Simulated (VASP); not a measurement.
Set up this calculation in VASP 6.6.1, as the native input.

```yaml
Task: single point
Functional: PBE0
Potentials_or_basis: VASP PAW PBE potentials, release 64 (B, N, O)
Cutoff: 520 eV
k_mesh: 1 × 1 × 1
Occupations: fermi-dirac, width 0.01 eV
Spin: no spin polarisation
Dipole_correction: no
Grid_for_exact_exchange_PRECFOCK: Fast
Further_INCAR_settings: LREAL = Auto; ALGO = Normal; EDIFF = 1e-06; NBANDS = 89
Share_of_exact_exchange: 0.25
```

B16N16O (a cell with a defect):

```
CELL_PARAMETERS angstrom
-3.62411 3.62411 -3.62411
3.62411 3.62411 3.62411
3.62411 -3.62411 -3.62411
ATOMIC_POSITIONS crystal
B 0.99792 0.99748 0.99628
B 0.00577 0.26559 0.74727
B 0.99993 0.49950 0.49199
B 0.99475 0.74746 0.23932
B 0.25477 0.99746 0.73940
B 0.24410 0.24405 0.48101
B 0.21869 0.47660 0.22246
B 0.24654 0.74601 0.98802
B 0.50295 0.00136 0.49307
B 0.49038 0.22758 0.23185
B 0.48095 0.47656 0.96019
B 0.49786 0.74745 0.73628
B 0.75158 0.00133 0.24442
B 0.73951 0.24405 0.98560
B 0.75050 0.49950 0.74140
B 0.80977 0.80816 0.55128
N 0.99658 0.99669 0.23969
N 0.98144 0.24078 0.98359
N 0.00200 0.50578 0.74347
N 0.01218 0.75440 0.49929
N 0.24430 0.98948 0.98577
N 0.24207 0.24076 0.72294
N 0.24700 0.49471 0.48407
N 0.24313 0.74346 0.23532
N 0.49819 0.99667 0.73806
N 0.49749 0.24802 0.48785
N 0.42785 0.41633 0.16931
N 0.49383 0.74345 0.98464
N 0.77296 0.03919 0.51446
N 0.74639 0.24800 0.23899
N 0.74259 0.49471 0.98847
N 0.75783 0.75442 0.75372
O 0.58666 0.66946 0.32813
```

The input as run:

POSCAR

```
B16N16O
1.0
   -3.6241103800      3.6241103800     -3.6241103800
    3.6241103800      3.6241103800      3.6241103800
    3.6241103800     -3.6241103800     -3.6241103800
B N O
16 16 1
Direct
   -0.0020815900     -0.0025210300     -0.0037199000
    0.0057718400      0.2655919800      0.7472717000
   -0.0000736700      0.4994964400      0.4919897000
   -0.0052514700      0.7474643600      0.2393247200
    0.2547690000     -0.0025446600      0.7394038400
    0.2441040400      0.2440481900      0.4810123500
    0.2186898800      0.4765974300      0.2224564200
    0.2465354600      0.7460102000     -0.0119795200
    0.5029463000      0.0013630400      0.4930705800
    0.4903814300      0.2275810500      0.2318525800
    0.4809535800      0.4765599600     -0.0398125700
    0.4978634500      0.7474548500      0.7362837500
    0.7515758200      0.0013334000      0.2444235100
    0.7395103000      0.2440528800     -0.0143970700
    0.7505048200      0.4995032000      0.7414038300
    0.8097730900      0.8081646100      0.5512771800
   -0.0034226700     -0.0033093600      0.2396915900
   -0.0185551500      0.2407847300     -0.0164091900
    0.0020023900      0.5057787900      0.7434747800
    0.0121752200      0.7543971800      0.4992939500
    0.2443000700     -0.0105170800     -0.0142267500
    0.2420745800      0.2407589800      0.7229434800
    0.2470031900      0.4947062600      0.4840714200
    0.2431319600      0.7434596900      0.2353218100
    0.4981905000     -0.0033268900      0.7380560500
    0.4974934900      0.2480222500      0.4878538100
    0.4278519100      0.4163282500      0.1693097300
    0.4938268400      0.7434452700     -0.0153590000
    0.7729624800      0.0391861500      0.5144586300
    0.7463857300      0.2479996700      0.2389890900
    0.7425863400      0.4947071800     -0.0115296900
    0.7578329400      0.7544157800      0.7537162200
    0.5866566000     -0.3305417900      0.3281306400
```

INCAR.step1

```
SYSTEM = B16N16O
PREC = Accurate
ENCUT = 520
EDIFF = 1E-5
ISMEAR = -1
SIGMA = 0.01
LREAL = Auto
LASPH = .True.
NELM = 120
ALGO = Normal
ISIF = 2
LWAVE = .True.
GGA = PE
NBANDS = 89
GGA_COMPAT = .False.
```

INCAR.step2

```
SYSTEM = B16N16O
PREC = Accurate
ENCUT = 520
EDIFF = 1E-6
ISMEAR = -1
SIGMA = 0.01
LREAL = Auto
LASPH = .True.
NELM = 120
ALGO = Normal
ISIF = 2
LWAVE = .False.
LCHARG = .True.
GGA = PE
LHFCALC = .True.
AEXX = 0.25
PRECFOCK = Fast
LELF = .True.
LVHAR = .True.
ISTART = 1
NBANDS = 89
GGA_COMPAT = .False.
```

KPOINTS

```
regular mesh
0
Gamma
  1 1 1
  0 0 0
```

Potentials or basis: VASP PAW PBE potentials, release 64 (B, N, O).

Command:

```bash
$ cat potpaw_PBE.64/B/POTCAR potpaw_PBE.64/N/POTCAR potpaw_PBE.64/O/POTCAR > POTCAR
$ cp INCAR.step1 INCAR
$ mpirun -np 1 vasp_gam > vasp.out
$ cp INCAR.step2 INCAR
$ mpirun -np 1 vasp_gam > vasp.out
```

Results of the run:

| Quantity | Value |
| --- | --- |
| Pressure | 12.1 GPa |
| Largest force | 0.526 eV/Å |
| Band gap on the k mesh | 6.44 eV |

Caveat: the k points lie up to 1.23 Å⁻¹ apart; the PAW data sets were made with another functional, which shifts forces and pressure a little.

Wall time 2.5 min on 1 thread of Intel Xeon 8481C, on a shared host, peak memory 0.35 GiB.
